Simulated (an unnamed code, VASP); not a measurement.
**One calculation of CsSnBr3, two programs**

```xyz
5
Lattice="5.7956 0.0000 0.0000 0.0000 5.7956 0.0000 0.0000 0.0000 5.7956" Properties=species:S:1:pos:R:3 pbc="T T T"
Cs    0.0000    0.0000    0.0000
Sn    2.8978    2.8978    2.8978
Br    2.8978    0.0000    2.8978
Br    2.8978    2.8978    0.0000
Br    0.0000    2.8978    2.8978
```

Alike in both runs: functional PBE; k mesh 6 × 6 × 6; no spin polarisation.

The unnamed code relaxed the structure, and its values are those at the end. VASP's run is a single point on that final structure, the one shown.

```csv
,VASP,unnamed code
version,VASP 6.6.1,unnamed code
potentials or method,"VASP PAW PBE potentials, release 64 (Cs_sv, Sn_d, Br)","scalar-relativistic, plane waves, PAW"
plane-wave cutoff (eV),500,420
occupations,"gaussian, width 0.01 eV",fixed
valence electrons in the cell,44,44
```

```tsv
	VASP	unnamed code	unnamed code less VASP
gap on the k mesh at the Fermi level (eV)	0.38	0.38	0.000
least direct gap on the mesh (eV)	0.38	0.38	0.000
pressure (GPa)	1.1	1.1	+0.01
```

The unnamed code's warnings: stress scf threshold loose.

Spin-orbit coupling is off throughout.

Time and hardware:

- unnamed code: 4.4 s of wall time on 4 threads of an Intel Xeon Platinum 8259CL (Skylake/Cascade Lake), started by `dft run input.yaml --threads 4 --pin off --max-ram 16384MiB --backend cpu --events-out ev --progress --plain --runs-dir out`.

Each time is that of a single run on a host shared with other jobs, which can slow it. The unnamed code's time covers its whole relaxation. The unnamed code was a development build.
